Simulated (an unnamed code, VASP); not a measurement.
# Sc in VASP and in the unnamed code

INCAR

```
SYSTEM = Sc
ALGO = Fast ; EDIFF = 1E-7
ENCUT = 520 ; GGA = CA
ISIF = 2 ; ISMEAR = 0
LASPH = .TRUE. ; LCHARG = .FALSE.
LREAL = .FALSE. ; LWAVE = .FALSE.
NBANDS = 18 ; NELM = 100
PREC = Accurate ; SIGMA = 0.1
```

File KPOINTS:

```
k-points
0
G
  15 15 8
  0 0 0
```

Contents of POSCAR:

```
Sc
1.0
    3.2912249500      0.0000000000      0.0000000000
   -1.6456124800      2.8502844200      0.0000000000
    0.0000000000      0.0000000000      5.3325723900
Sc
2
Direct
    0.3333333300      0.6666666700      0.2500000000
    0.6666666700      0.3333333300      0.7500000000
```

Input for the unnamed code:

```yaml
crystal:
  lattice:
    - [3.29122495, 0.0, 0.0]
    - [-1.64561248, 2.85028442, 0.0]
    - [0.0, 0.0, 5.33257239]
  atoms:
    - { symbol: Sc, position: [0.33333333, 0.66666667, 0.25] }
    - { symbol: Sc, position: [0.66666667, 0.33333333, 0.75] }
basis:
  ecutwfc: 420
kpoints:
  mp_grid: { grid: [15, 15, 8] }
hamiltonian:
  xc: lda
  pseudopotentials: { kind: paw, paw: { folder: soft_1 } }
scf:
  occupations: { method: gaussian, width: 0.1 }
output:
  forces: true
  stress: true
  eigenvalues: true
```

Alike in both runs: task single point; functional LDA; k mesh 15 × 15 × 8; occupations gaussian, width 0.1 eV; no spin polarisation.

|  | VASP | unnamed code |
| --- | --- | --- |
| version | VASP 6.6.1 | unnamed code |
| potentials or method | VASP PAW LDA potentials, release 64 (Sc_sv), cutoff 520 eV | scalar-relativistic, plane waves, PAW |
| valence electrons in the cell | 22 | 22 |

```csv
,VASP,unnamed code,unnamed code less VASP
gap on the k mesh at the Fermi level (eV),none,none,-
pressure (GPa),-5.3,-5.3,-0.06
"traceless stress, the component that is largest in VASP (GPa)",-1.95,-1.95,+0.002
```

LDA's correlation is that of Perdew and Zunger in VASP and of Perdew and Wang (1992) in the unnamed code. A gap of «none» marks a metal or a gap that the smearing closes.

How long it took:

- unnamed code: 1.4 s of wall time on 4 threads of an Arm Neoverse V1, started by `dft run input.yaml --threads 4 --pin off --max-ram 10240MiB --backend cpu --events-out ev --progress --plain --runs-dir out`.

Each time is that of a single run on a shared host, so it is rough. A time includes anything else that the run computed. The unnamed code was a development build.
